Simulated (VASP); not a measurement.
A run of VASP 6.6.1 is set up as follows.

Contents of INCAR:

```
PREC = Accurate ; ENCUT = 500
EDIFF = 1E-6 ; ISMEAR = 0
SIGMA = 0.1 ; LREAL = False
LASPH = True ; NELM = 120
ALGO = Normal ; ISIF = 2
LWAVE = False ; LCHARG = False
GGA = PS ; NBANDS = 16
GGA_COMPAT = False
```

Contents of KPOINTS:

```
Automatic mesh
0
Gamma
  9 9 9
```

File POSCAR:

```
InSb
1.0
   -0.0268310239      3.2408007702      3.2408007702
    3.2408007702     -0.0268310239      3.2408007702
    3.2408007702      3.2408007702     -0.0268310239
In Sb
1 1
Direct
   -0.0007251984     -0.0007251984     -0.0007251984
    0.2507251984      0.2507251984      0.2507251984
```

Potentials or basis: VASP PAW PBE potentials, release 64 (In_d, Sb).

Launch:

```console
$ cat potpaw_PBE.64/In_d/POTCAR potpaw_PBE.64/Sb/POTCAR > POTCAR
$ mpirun -np 1 vasp_std > vasp.out
```

Task: What does it give for the pressure?

Result: 0.2 GPa.

Task: What does it give for the band gap on the k mesh?

Result: 0.09 eV.

Stress tensor (GPa, compression positive):
```
0.24 0.22 0.22
0.22 0.24 0.22
0.22 0.22 0.24
```

Caveat: the cell differs from its parent crystal (strained cell); semilocal functionals underestimate gaps, and a narrow one can read as zero; the PAW data sets were made with another functional, which shifts forces and pressure a little; spin-orbit coupling is left out, which moves the levels of the heavy elements. A k mesh can miss the band edges.

The PBEsol single point behind this (2 atoms in its input) took 98 s of wall time on one MPI rank of Intel Xeon 8481C. The host was shared, so the time is rough.
